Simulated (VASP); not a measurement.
Set up this calculation in VASP 6.6.1, as the native input.

| Property | Result |
| --- | --- |
| Task | relaxation of cell and atoms |
| Functional | PBE |
| Potentials or basis | VASP PAW PBE potentials, release 64 (Cu, I) |
| Cutoff | 600 eV |
| k mesh | 2 × 2 × 2 |
| Occupations | gaussian, width 0.15 eV |
| Spin | collinear spin |
| Starting moments | [1.0, 1.0, 0.0, 0.0, 0.0, 0.0, 0.0, 0.0] μB |
| Dipole correction | no |
| Further INCAR settings | ALGO = Normal; EDIFF = 1e-07; IBRION = 2; EDIFFG = -0.08; NSW = 36; ISIF = 3 |

The structure of CuI3 lies in POSCAR:

```
CuI3
1.0
    6.4287991800      0.0000000000      0.0000000000
    0.0000000000      6.4287991800      0.0000000000
    0.0000000000      0.0000000000      6.4287991800
Cu I
2 6
Direct
    0.0000000000      0.0000000000      0.0000000000
    0.5000000000      0.5000000000      0.5000000000
    0.2500000000      0.0000000000      0.5000000000
    0.5000000000      0.7500000000      0.0000000000
    0.7500000000      0.0000000000      0.5000000000
    0.5000000000      0.2500000000      0.0000000000
    0.0000000000      0.5000000000      0.7500000000
    0.0000000000      0.5000000000      0.2500000000
```

The cell was generated, and may not be a known phase.

One way to write it, as run:

INCAR

```
SYSTEM = CuI3
PREC = Accurate ; ENCUT = 600
EDIFF = 1E-7 ; ISMEAR = 0
SIGMA = 0.15 ; LREAL = .FALSE.
LASPH = .TRUE. ; NELM = 150
ALGO = Normal ; ISIF = 3
LWAVE = .FALSE. ; LCHARG = .FALSE.
ISPIN = 2 ; MAGMOM = 1 1 0 0 0 0 0 0
LORBIT = 11 ; LMAXMIX = 4
GGA = PE ; IBRION = 2
NSW = 36 ; EDIFFG = -0.08
```

KPOINTS

```
regular mesh
0
G
  2 2 2
  0 0 0
```

Potentials or basis: VASP PAW PBE potentials, release 64 (Cu, I).

The run is started by

```sh
$ cat potpaw_PBE.64/Cu/POTCAR potpaw_PBE.64/I/POTCAR > POTCAR
$ mpirun -np 1 vasp_std > vasp.out
```

Results of the run:

| Property | Result |
| --- | --- |
| Relaxed volume | 30.90 Å³/atom |
| Relaxed cell | a = 6.276 Å, b = 6.276 Å, c = 6.276 Å, α = 90.00°, β = 90.00°, γ = 90.00° |
| Space group after relaxing (to 0.1 Å) | Pm-3n (No. 223) |
| Energy gained by relaxing | 13.5 meV/atom |
| Ionic steps | 3 |
| Pressure after relaxing | 0.0 GPa |
| Band gap on the k mesh | zero (filled and empty bands overlap) |
| Net moment | 0.00 μB per cell |
| Valence electrons inside the program's atomic spheres | Cu 9.63; I 4.22 |

Caveat: the k points lie up to 0.50 Å⁻¹ apart in the final cell, too coarse for converged energies and pressures of a metal; spin-orbit coupling is left out, which moves the levels of the heavy elements.

Wall time 6.2 min on 1 thread of AMD EPYC 9R14 (Zen 4) (shared host), peak memory 0.52 GiB.
